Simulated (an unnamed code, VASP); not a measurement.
## YbOs in VASP and in the unnamed code

POSCAR

```
YbOs
1.0
    3.3545099948      0.0000000000      0.0000000000
    0.0000000000      3.3545099948      0.0000000000
    0.0000000000      0.0000000000      3.3545099948
Yb Os
1 1
Direct
    0.0000000000      0.0000000000      0.0000000000
    0.5000000000      0.5000000000      0.5000000000
```

The input INCAR.step1:

```
SYSTEM = YbOs
  ALGO = Normal
  EDIFF = 1E-4
  ENCUT = 520
  GGA = PE
  ISMEAR = 0
  LASPH = .True.
  LCHARG = .False.
  LREAL = .False.
  LWAVE = .True.
  NBANDS = 23
  NELM = 80
  PREC = Accurate
  SIGMA = 0.05
```

INCAR.step2

```
SYSTEM = YbOs
  ALGO = Normal
  EDIFF = 1E-6
  ENCUT = 520
  ISIF = 2
  ISMEAR = 0
  ISTART = 1
  LASPH = .True.
  LCHARG = .False.
  LMIXTAU = .True.
  LREAL = .False.
  LWAVE = .False.
  METAGGA = R2SCAN
  NBANDS = 23
  NELM = 80
  PREC = Accurate
  SIGMA = 0.05
```

File KPOINTS:

```
k-points
0
Gamma
  10 10 10
  0 0 0
```

Input for the unnamed code:

```yaml
crystal:
  lattice:
    - [3.3545099948, 0.0, 0.0]
    - [0.0, 3.3545099948, 0.0]
    - [0.0, 0.0, 3.3545099948]
  atoms:
    - { symbol: Yb, position: [0.0, 0.0, 0.0] }
    - { symbol: Os, position: [0.5, 0.5, 0.5] }
basis:
  ecutwfc: 500
  ecutrho_ratio: 4
kpoints:
  mp_grid: { grid: [10, 10, 10] }
hamiltonian:
  xc: r2scan
scf:
  occupations: { method: gaussian, width: 0.05 }
output:
  forces: true
  stress: true
  eigenvalues: true
  populations: true
  hubbard: { sites: [{ species: Yb, l: f }] }
  write_density: true
  write_potential: true
  elf: true
  volumetric_format: npy
```

Alike in both runs: task single point; functional r2SCAN; k mesh 10 × 10 × 10; occupations gaussian, width 0.05 eV; no spin polarisation.

```csv
,VASP,unnamed code
version,VASP 6.6.1,unnamed code
potentials or method,"VASP PAW PBE potentials, release 64 (Yb, Os)","scalar-relativistic, plane waves, PAW"
plane-wave cutoff (eV),520,500
valence electrons in the cell,32,40
```

VASP gave:

* gap on the k mesh at the Fermi level (eV): none
* pressure (GPa): -3.2

**Question.** Estimate the unnamed code's values.

**Answer.** gap on the k mesh at the Fermi level (eV): none; pressure (GPa): -3.1.

VASP's potentials were made for PBE, not for r2SCAN. A gap of «none» marks a metal or a gap that the smearing closes. The functional is the same, so the differences come from potentials, cutoffs and numerics. VASP's potentials hold 32 valence electrons a cell and the unnamed code's 40, so a difference there can come from the potentials and not from the codes.

Spin-orbit coupling is off throughout.

How long it took:

- unnamed code: 6.6 s of wall time on 2 threads of an Arm Neoverse V2, started by `dft run input.yaml --threads 2 --pin off --max-ram 2662MiB --backend cpu --events-out ev --progress --plain --runs-dir out`.

Each run was timed once on a host shared with other jobs, which can slow it. A time includes anything else that the run computed. The unnamed code was a development build. These times show the scale of the cost.
